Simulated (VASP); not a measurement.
# ZrTi2B3 (R-3m) in VASP: single point with PBE

Aim: the single point of ZrTi2B3 with PBE.

Program: VASP 6.6.1. These are calculated values, not measurements. Logs are shortened: lines on timing, memory, paths and dates and some standing lists are left out, and cuts for length are marked.

## Step 1: The cell of the first run

It takes space group R-3m (No. 166, trigonal). Conventional cell: a = 4.784 Å, b = 4.784 Å, c = 11.394 Å, α = 90.00°, β = 90.00°, γ = 120.00°. Zr (site symmetry -3m) has 6 B at 2.35 Å and 6 Ti at 2.79 Å within 3.1 Å. Ti (site symmetry 3m) has 9 B at 2.66 to 2.84 Å and 3 Zr at 2.79 Å and 4 Ti at 2.86 to 3.05 Å within 3.5 Å. Within 3.1 Å of B (site symmetry 2/m) lie 2 Zr at 2.35 Å and 4 B at 2.39 Å and 6 Ti at 2.66 to 2.84 Å.

The cell was generated, and may not be a known phase.

## Step 2: Single point, PBE

INCAR

```
  PREC = Accurate
  ENCUT = 500
  EDIFF = 1E-6
  ISMEAR = 0
  SIGMA = 0.2
  LREAL = F
  LASPH = T
  NELM = 120
  ALGO = Normal
  ISIF = 2
  LWAVE = F
  LCHARG = T
  GGA = PE
  LELF = T
  LVHAR = T
  NBANDS = 32
  GGA_COMPAT = F
```

KPOINTS

```
regular mesh
0
Gamma
  4 4 4
```

POSCAR

```
ZrTi2B3
1.0
    2.3919900650      1.3810161079      3.7981137259
   -2.3919900650      1.3810161079      3.7981137259
    0.0000000000     -2.7620322159      3.7981137259
Zr Ti B
1 2 3
Direct
    0.5000000000      0.5000000000      0.5000000000
    0.1337178316      0.1337178316      0.1337178316
    0.8662821684      0.8662821684      0.8662821684
    0.5000000000      0.5000000000      0.0000000000
    0.5000000000      0.0000000000      0.5000000000
    0.0000000000      0.5000000000      0.5000000000
```

Potentials or basis: VASP PAW PBE potentials, release 64 (Zr_sv, Ti_sv, B).

Command:

```console
$ cat potpaw_PBE.64/Zr_sv/POTCAR potpaw_PBE.64/Ti_sv/POTCAR potpaw_PBE.64/B/POTCAR > POTCAR
$ mpirun -np 1 vasp_std > vasp.out
```

OUTCAR:

```text
PREC = Accurate
   ENCUT = 500
   EDIFF = 1E-6
   ISMEAR = 0
   LREAL = F
   LASPH = T
   NELM = 120
   ISIF = 2
   GGA = PE

 ion  position               nearest neighbor table
   1  0.500  0.500  0.500-   5 2.35   6 2.35   5 2.35   6 2.35   4 2.35   4 2.35   3 2.79   2 2.79
                             3 2.79   2 2.79   3 2.79   2 2.79
   2  0.134  0.134  0.134-   1 2.79   1 2.79   1 2.79   3 2.86   3 2.86   3 2.86
   3  0.866  0.866  0.866-   1 2.79   1 2.79   1 2.79   2 2.86   2 2.86   2 2.86
   4  0.500  0.500  0.000-   1 2.35   1 2.35
   5  0.500  0.000  0.500-   1 2.35   1 2.35
   6  0.000  0.500  0.500-   1 2.35   1 2.35

  LATTYP: Found a trigonal (rhomboedric) cell.
 ALAT       =     4.6962208036
 COS(alpha) =     0.4811381706

  Lattice vectors:

 A1 = (   2.3919900650,   1.3810161079,   3.7981137259)
 A2 = (  -2.3919900650,   1.3810161079,   3.7981137259)
 A3 = (   0.0000000000,  -2.7620322159,   3.7981137259)

Analysis of symmetry for initial positions (statically):
=====================================================================
 Subroutine PRICEL returns:
 Original cell was already a primitive cell.

 Routine SETGRP: Setting up the symmetry group for a
 trigonal (rhombohedral) supercell.

 Subroutine GETGRP returns: Found 12 space group operations
 (whereof 12 operations were pure point group operations)
 out of a pool of 12 trial point group operations.

The static configuration has the point symmetry D_3d.

Analysis of symmetry for dynamics (positions and initial velocities):
=====================================================================
 Subroutine PRICEL returns:
 Original cell was already a primitive cell.

 Routine SETGRP: Setting up the symmetry group for a
 trigonal (rhombohedral) supercell.

 Subroutine GETGRP returns: Found 12 space group operations
 (whereof 12 operations were pure point group operations)
 out of a pool of 12 trial point group operations.

The dynamic configuration has the point symmetry D_3d.

 Subroutine INISYM returns: Found 12 space group operations
 (whereof 12 operations are pure point group operations),
 and found     1 'primitive' translations

----------------------------------------------------------------------------------------

                                     Primitive cell

  volume of cell :      75.2796

  direct lattice vectors                    reciprocal lattice vectors
     2.391990065  1.381016108  3.798113726     0.209030969  0.120684086  0.087762863
    -2.391990065  1.381016108  3.798113726    -0.209030969  0.120684086  0.087762863
     0.000000000 -2.762032216  3.798113726     0.000000000 -0.241368172  0.087762863

  length of vectors
     4.696220804  4.696220804  4.696220804     0.256828570  0.256828570  0.256828570

  position of ions in fractional coordinates (direct lattice)
     0.500000000  0.500000000  0.500000000
     0.133717832  0.133717832  0.133717832
     0.866282168  0.866282168  0.866282168
     0.500000000  0.500000000  0.000000000
     0.500000000  1.000000000  0.500000000
     1.000000000  0.500000000  0.500000000

  ion indices of the primitive-cell ions
   primitive index   ion index
                 1           1
                 2           2
                 3           3
                 4           4
                 5           5
                 6           6

----------------------------------------------------------------------------------------

 KPOINTS: regular mesh

Automatic generation of k-mesh.
 Grid dimensions read from file:
 generate k-points for:    4    4    4

 Generating k-lattice:

  Cartesian coordinates                     Fractional coordinates (reciprocal lattice)
     0.052257742  0.030171021  0.021940716     0.250000000 -0.000000000  0.000000000
    -0.052257742  0.030171021  0.021940716    -0.000000000  0.250000000  0.000000000
     0.000000000 -0.060342043  0.021940716     0.000000000  0.000000000  0.250000000

  Length of vectors
     0.064207143  0.064207143  0.064207143

  Shift w.r.t. Gamma in fractional coordinates (k-lattice)
     0.000000000  0.000000000  0.000000000

 Subroutine IBZKPT returns following result:
 ===========================================

 Found     13 irreducible k-points:

 Following reciprocal coordinates:
            Coordinates               Weight
  0.000000  0.000000  0.000000      1.000000
  0.250000  0.000000  0.000000      6.000000
  0.500000  0.000000  0.000000      3.000000
  0.250000  0.250000  0.000000      6.000000
  0.500000  0.250000  0.000000     12.000000
 -0.250000  0.250000  0.000000      6.000000
  0.500000  0.500000  0.000000      3.000000
  0.250000  0.250000  0.250000      2.000000
  0.500000  0.250000  0.250000      6.000000
 -0.250000  0.250000  0.250000      6.000000
  0.500000  0.500000  0.250000      6.000000
 -0.250000  0.500000  0.250000      6.000000
  0.500000  0.500000  0.500000      1.000000
   k-points           NKPTS =     13   k-points in BZ     NKDIM =     13   number of bands    NBANDS=     32
   number of dos      NEDOS =    301   number of ions     NIONS =      6
   total plane-waves  NPLWV =  46656
   dimension x,y,z NGX =    36 NGY =   36 NGZ =   36
   dimension x,y,z NGXF=    72 NGYF=   72 NGZF=   72
   ions per type =               1   2   3
   NGX,Y,Z   is equivalent  to a cutoff of  12.74, 12.74, 12.74 a.u.
   NGXF,Y,Z  is equivalent  to a cutoff of  25.49, 25.49, 25.49 a.u.
 SYSTEM =  unknown system
   PREC   = accura    normal or accurate (medium, high low for compatibility)
   ISTART =      0    job   : 0-new  1-cont  2-samecut
   ICHARG =      2    charge: 1-file 2-atom 10-const
   ISPIN  =      1    spin polarized calculation?
   LNONCOLLINEAR =      F non collinear calculations
   LSORBIT =      F    spin-orbit coupling
   LASPH  =      T    aspherical Exc in radial PAW
   ENCUT  =  500.0 eV  36.75 Ry    6.06 a.u.   8.56  8.56  8.56*2*pi/ulx,y,z
   NELM   =    120;   NELMIN=  2; NELMDL= -5     # of ELM steps
   EDIFF  = 0.1E-05   stopping-criterion for ELM
   LREAL  =      F    real-space projection
   EDIFFG = 0.1E-04   stopping-criterion for IOM
   NSW    =      0    number of steps for IOM
   IBRION =     -1    ionic relax: 0-MD 1-quasi-New 2-CG
   NFREE  =      0    steps in history (QN), initial steepest desc. (CG)
   ISIF   =      2    stress and relaxation
   ISYM   =      2    0-nonsym 1-usesym 2-fastsym
   POTIM  = 0.5000    time-step for ionic-motion
   TEBEG  =    0.0;   TEEND  =   0.0 temperature during run
   PSTRESS=    0.0 pullay stress
   NELECT =      45.0000    total number of electrons
   NUPDOWN=      -1.0000    fix difference up-down
   EMIN   =  10.00;   EMAX   =-10.00  energy-range for DOS
   EFERMI =   0.00;   METHOD = LEGACY
   ISMEAR =     0;   SIGMA  =   0.20  broadening in eV -4-tet -1-fermi 0-gaus
   EFERMI_NEDOS =   21; number of points for ismear=-14 and -15
   IALGO  =     38    algorithm
   IMIX   =      4    mixing-type and parameters
     AMIX     =   0.40;   BMIX     =  1.00
     AMIX_MAG =   1.60;   BMIX_MAG =  1.00
  volume/ion in A,a.u.               =      12.55        84.67
  Fermi-wavevector in a.u.,A,eV,Ry     =   1.379071  2.606066 25.876053  1.901836
  Thomas-Fermi vector in A             =   2.504074
   LORBIT       =      0    0 simple, 1 ext, 2 COOP (PROOUT), +10 PAW based schemes
   GGA     = PE    functional components
   LHFCALC =     F    Hartree Fock is set to
   AEXX    =    0.0000 exact exchange contribution
   IVDW    =     0    specifies the selected vdW correction
   LEPSILON=     F    determine dielectric tensor
   LRPA    =     F    only Hartree local field effects (RPA)
 non-spin polarized calculation
 Gauss-broadening in eV      SIGMA  =   0.20
  energy-cutoff  :      500.00
  volume of cell :       75.28
 maximum number of plane-waves:      1919
 NGX is ok and might be reduce to    36

 number of electron      44.9999994 magnetization

 Free energy of the ion-electron system (eV)
  ---------------------------------------------------
  ext. energy  EPLUGINS =         0.00000000
  ---------------------------------------------------
  free energy    TOTEN  =       -42.29797470 eV

  energy without entropy =      -42.21489599  energy(sigma->0) =      -42.25643534

 E-fermi :   8.3380     XC(G=0): -11.8317

 val. band max:        8.3313888823   @ k =   0.5000   0.0000   0.0000
 cond. band min:       8.3567765142   @ k =   0.5000   0.2500   0.2500
 fundamental gap:      0.0253876320
 Fermi energy:         8.3379850978

 k-point     1 :       0.0000    0.0000    0.0000
  band No.  band energies     occupation
      1     -48.4321      2.00000
      2     -48.3458      2.00000
      3     -38.6703      2.00000
      4     -24.7707      2.00000
      5     -24.7707      2.00000
      6     -24.7287      2.00000
[... 24 lines left out ...]
     31      11.9292      0.00000
     32      12.0437      0.00000

 k-point     2 :       0.2500    0.0000    0.0000
  band No.  band energies     occupation
      1     -48.4219      2.00000
      2     -48.3557      2.00000
      3     -38.6723      2.00000
      4     -24.7943      2.00000
      5     -24.7721      2.00000
      6     -24.7407      2.00000
[... 24 lines left out ...]
     31      12.0706      0.00000
     32      12.1119      0.00000
[... 348 lines left out ...]
     31      12.2686      0.00000
     32      12.6043      0.00000

 k-point    13 :       0.5000    0.5000    0.5000
  band No.  band energies     occupation
      1     -48.4204      2.00000
      2     -48.3574      2.00000
      3     -38.6703      2.00000
      4     -24.7842      2.00000
      5     -24.7842      2.00000
      6     -24.7594      2.00000
[... 24 lines left out ...]
     31      10.6095      0.00000
     32      13.3117      0.00000

------------------------ aborting loop because EDIFF is reached ----------------------------------------

  FORCE on cell =-STRESS in cart. coord.  units (eV):
  Direction    XX          YY          ZZ          XY          YZ          ZX
  --------------------------------------------------------------------------------------
  -------------------------------------------------------------------------------------
  Total       -0.0613003     -0.0613003      0.2823284      0.0000000     -0.0000000      0.0000000
  in kB       -1.3046557     -1.3046557      6.0088020      0.0000000     -0.0000000      0.0000000
  external PRESSURE =       1.1331635 kB  Pullay stress =       0.0000000 kB

 VOLUME and BASIS-vectors are now :
 -----------------------------------------------------------------------------
  energy-cutoff  :      500.00
  volume of cell :       75.28
      direct lattice vectors                 reciprocal lattice vectors
     2.391990065  1.381016108  3.798113726     0.209030969  0.120684086  0.087762863
    -2.391990065  1.381016108  3.798113726    -0.209030969  0.120684086  0.087762863
     0.000000000 -2.762032216  3.798113726     0.000000000 -0.241368172  0.087762863

 POSITION                                       TOTAL-FORCE (eV/Angst)
 -----------------------------------------------------------------------------------
      0.00000     -0.00000      5.69717         0.000000      0.000000      0.000000
      0.00000     -0.00000      1.52363         0.000000      0.000000     -0.022295
      0.00000     -0.00000      9.87071         0.000000     -0.000000      0.022295
      0.00000      1.38102      3.79811         0.000000      0.000000      0.000000
      1.19600     -0.69051      3.79811         0.000000      0.000000      0.000000
     -1.19600     -0.69051      3.79811        -0.000000      0.000000      0.000000
 -----------------------------------------------------------------------------------
    total drift:                               -0.000000      0.000000      0.000000

  FREE ENERGIE OF THE ION-ELECTRON SYSTEM (eV)
  ---------------------------------------------------
  free  energy   TOTEN  =       -42.2979746979 eV

  energy  without entropy=      -42.2148959893  energy(sigma->0) =      -42.25643534
```

It took 80 s on 1 thread of Intel Xeon 8481C, shared host; peak memory 0.21 GiB.

Results:

```yaml
Free_energy: -42.2980 eV
Pressure: 0.1 GPa
Largest_force: 0.022 eV/Å
Band_gap_on_the_k_mesh: zero (an odd number of electrons rules out a gap without spin polarisation)
```

Forces in eV/Å, atoms in the order of the input:
```
Zr   0.000  0.000  0.000
Ti   0.000  0.000 -0.022
Ti   0.000  0.000  0.022
B    0.000  0.000  0.000
B    0.000  0.000  0.000
B    0.000  0.000  0.000
```

Stress tensor (GPa, compression positive):
```
-0.13  0.00  0.00
 0.00 -0.13  0.00
 0.00  0.00  0.60
```

Caveat: the k points lie up to 0.40 Å⁻¹ apart, too coarse for converged energies and pressures of a metal; an odd number of electrons without spin polarisation forces a metal; a magnetic or distorted state may lie lower.

The gap in the log of VASP goes by the Fermi energy; the results here count the filled bands.